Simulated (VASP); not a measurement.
Here is a VASP 6.6.1 calculation.

Contents of INCAR:

```
SYSTEM = HfC5
PREC = Accurate
ENCUT = 600
EDIFF = 1E-6
ISMEAR = 0
SIGMA = 0.2
LREAL = .False.
LASPH = .True.
NELM = 60
ALGO = Normal
ISIF = 3
LWAVE = .False.
LCHARG = .False.
GGA = PE
IBRION = 2
NSW = 36
EDIFFG = -0.08
```

The input KPOINTS:

```
regular mesh
0
Gamma
  4 4 4
  0 0 0
```

File POSCAR:

```
HfC5
1.0
    4.2795339500      0.0000000000      0.0000000000
    0.0000000000      4.2795339500      0.0000000000
    0.0000000000      0.0000000000      4.7930554300
Hf C
1 5
Direct
    0.5000000000      0.5000000000      0.0000000000
    0.2568259000      0.0000000000      0.5000000000
    0.7431741000      0.0000000000      0.5000000000
    0.0000000000      0.7431741000      0.5000000000
    0.0000000000      0.2568259000      0.5000000000
    0.0000000000      0.0000000000      0.0000000000
```

Potentials or basis: VASP PAW PBE potentials, release 64 (Hf_pv, C).

The run is started by

```sh
$ cat potpaw_PBE.64/Hf_pv/POTCAR potpaw_PBE.64/C/POTCAR > POTCAR
$ mpirun -np 1 vasp_std > vasp.out
```

Task: What does it give for the relaxed cell?

Result: a = 3.353 Å, b = 3.353 Å, c = 6.626 Å, α = 90.00°, β = 90.00°, γ = 90.00°.

Task: Predict the relaxed volume.

Result: 12.42 Å³/atom.

Final structure:
```
Hf C
1.0
     3.35318    0.00000    0.00000
     0.00000    3.35318    0.00000
     0.00000    0.00000    6.62551
Hf C
1 5
Direct
  0.50000 0.50000 0.00000
  0.30103 0.00000 0.50000
  0.69897 0.00000 0.50000
  0.00000 0.69897 0.50000
  0.00000 0.30103 0.50000
  0.00000 0.00000 0.00000
```

Caveat: the k points lie up to 0.47 Å⁻¹ apart in the final cell, too coarse for converged energies and pressures of a metal; the volume moved by over 15 % at a fixed basis, so the end points are rough.

Time and hardware: the PBE cell relaxation behind this (6 atoms in its input) took 12 min of wall time on one MPI rank of Intel Xeon Platinum 8488C (Sapphire Rapids). The host was shared with other jobs.
